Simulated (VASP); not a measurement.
Here is a VASP 6.6.1 calculation.

The input INCAR:

```
SYSTEM = Hf8HO16
PREC     = Accurate       ! precision mode
ENCUT    = 520            ! plane-wave cutoff, eV
EDIFF    = 1E-6           ! SCF threshold, eV
ISMEAR   = -1             ! smearing method
SIGMA    = 0.01           ! smearing width, eV
LREAL    = .False.        ! projectors in reciprocal space
LASPH    = .True.         ! aspherical terms in the spheres
NELM     = 120            ! most SCF steps
ALGO     = Normal         ! electronic algorithm
ISIF     = 2              ! what is computed and relaxed
LWAVE    = .False.        ! write WAVECAR
LCHARG   = .True.         ! write CHGCAR
GGA      = PE             ! functional
LELF     = .True.         ! ELF
LVHAR    = .True.       
NBANDS   = 106            ! bands
NELECT   = 178.0        
GGA_COMPAT= .False.
```

The input KPOINTS:

```
Automatic mesh
0
Gamma
  1 1 1
  0 0 0
```

POSCAR

```
Hf8HO16
1.0
   -0.8929106200      5.2124939800      5.2775973300
    4.2687115500      0.0000000000      5.2725637200
    5.1616221700      5.2124939800     -0.0050336100
Hf O H
8 16 1
Direct
    0.4391585356      0.2821531446      0.0006652817
    0.9467212192      0.7623837438      0.5072397885
   -0.0018309213      0.7833554011      0.9459219877
    0.5033456740      0.2945421051      0.4354335397
    0.0552916600      0.2256723364      0.4932624508
    0.5319479306      0.7463875736      1.0018694763
    0.5005229690      0.7258338805      0.5479308078
    0.9775750797      0.2348922657      0.0508717675
    0.1307437216      0.8410717781      0.6083623599
    0.6334382564      0.3340775927      0.1093539684
    0.1085592557      0.4282289126      0.1341514323
    0.6135994487      0.9262089558      0.6187507515
    0.3705407455      0.6641762243      0.8743850088
    0.8758061962      0.1598998599      0.3803717533
    0.3848063666      0.0874868820      0.3632012119
    0.8831839654      0.5885944220      0.8699388267
    0.2909969495      0.0561282601      0.0330878373
    0.8038661508      0.5216406884      0.5587679409
    0.0394136162      0.1138546149      0.8089438144
    0.5867909090      0.6170044457      0.2952929875
    0.1867380106      0.4412215022      0.5023256149
    0.6894529192      0.9834095013      0.9464666680
    0.4573891697      0.3846885870      0.6891571904
    0.9351214592      0.8755816665      0.2039580338
    0.3022611339      0.6765525581      0.2145628682
```

Potentials or basis: VASP PAW PBE potentials, release 64 (Hf_pv, O, H).

Run with:

```bash
$ cat potpaw_PBE.64/Hf_pv/POTCAR potpaw_PBE.64/O/POTCAR potpaw_PBE.64/H/POTCAR > POTCAR
$ mpirun -np 1 vasp_gam > vasp.out
```

(1) What does it give for the largest force?

## Answers

(1) 0.415 eV/Å.

Caveat: the k points lie up to 1.11 Å⁻¹ apart, too coarse for converged energies, forces and pressures; the cell carries a net charge on a neutralising background, which shifts energy and pressure.

Run time: the PBE single point behind this (25 atoms in its input) took 2.3 min of wall time on one MPI rank of AMD EPYC 7R13. The host was shared with other jobs, which can slow a run.
